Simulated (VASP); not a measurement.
Set up this calculation in VASP 6.6.1, as the native input.

```
Task                   : single point
Functional             : PBE
Dispersion             : D3(BJ)
Potentials or basis    : VASP PAW PBE potentials, release 64 (Ga_d, O)
Cutoff                 : 520 eV
k mesh                 : 9 × 9 × 1
Occupations            : gaussian, width 0.05 eV
Spin                   : no spin polarisation
Dipole correction      : yes
Further INCAR settings : ALGO = Normal; EDIFF = 1e-06; NBANDS = 136; NELMDL = -8
```

The structure of Ga11O15 lies in POSCAR:

```
Ga11O15
1.0
    2.5146008299      4.3554163981      0.0000000000
   -5.0292016597      0.0000000000      0.0000000000
    0.0000000000      0.0000000000     29.8195795284
Ga O
11 15
Direct
    0.6666666667      0.3333333333      0.2320526328
    1.0000000000      1.0000000000      0.2644924579
    0.3333333333      0.6666666667      0.2768814277
    0.6666666667      0.3333333333      0.3400058910
    1.0000000000      1.0000000000      0.3584690828
    0.3333333333      0.6666666667      0.4138594423
    0.6666666667      0.3333333333      0.4354792369
    1.0000000000      0.0000000000      0.4899795753
    0.3333333333      0.6666666667      0.5103266088
    0.6666666667      0.3333333333      0.5702662245
    1.0000000000      0.0000000000      0.5847414481
    0.0296103512      0.3482781054      0.2343640221
    0.6517218946      0.6813322458      0.2343640221
    0.3186677542      0.9703896488      0.2343640221
    0.3090733523      0.3100266031      0.3105597354
    0.6899733969      0.9990467492      0.3105597354
    1.0009532508      0.6909266477      0.3105597354
    0.3619186562      0.0308437966      0.3869509030
    0.9691562034      0.3310748597      0.3869509030
    0.6689251403      0.6380813438      0.3869509030
    0.6363874219      0.9695107859      0.4625127805
    0.0304892141      0.6668766360      0.4625127805
    0.3331233640      0.3636125781      0.4625127805
    0.6934835309      0.6959973742      0.5386632779
    0.3040026258      0.9974861567      0.5386632779
    1.0025138433      0.3065164691      0.5386632779
```

One way to write it, as run:

INCAR

```
SYSTEM = Ga11O15
PREC = Accurate
ENCUT = 520
EDIFF = 1E-6
ISMEAR = 0
SIGMA = 0.05
LREAL = .FALSE.
LASPH = .TRUE.
NELM = 120
ALGO = Normal
ISIF = 2
LWAVE = .FALSE.
LCHARG = .TRUE.
LDIPOL = .TRUE.
IDIPOL = 3
DIPOL = 0.5 0.5 0.395
GGA = PE
IVDW = 12
LELF = .TRUE.
LVHAR = .TRUE.
LVACPOTAV = .TRUE.
NBANDS = 136
GGA_COMPAT = .FALSE.
NELMDL = -8
```

KPOINTS

```
regular mesh
0
G
  9 9 1
  0 0 0
```

Potentials or basis: VASP PAW PBE potentials, release 64 (Ga_d, O).

Launch:

```console
$ cat potpaw_PBE.64/Ga_d/POTCAR potpaw_PBE.64/O/POTCAR > POTCAR
$ mpirun -np 1 vasp_std > vasp.out
```

It gave:

The largest force is 0.650 eV/Å and the band gap on the k mesh is zero (an odd number of electrons rules out a gap without spin polarisation). The dispersion energy per atom is -0.178 eV.

Caveat: an odd number of electrons without spin polarisation forces a metal; a magnetic or distorted state may lie lower.

Run time: 2.4 h on 1 thread of Intel Xeon 8259CL, on a shared host, peak memory 1.3 GiB.
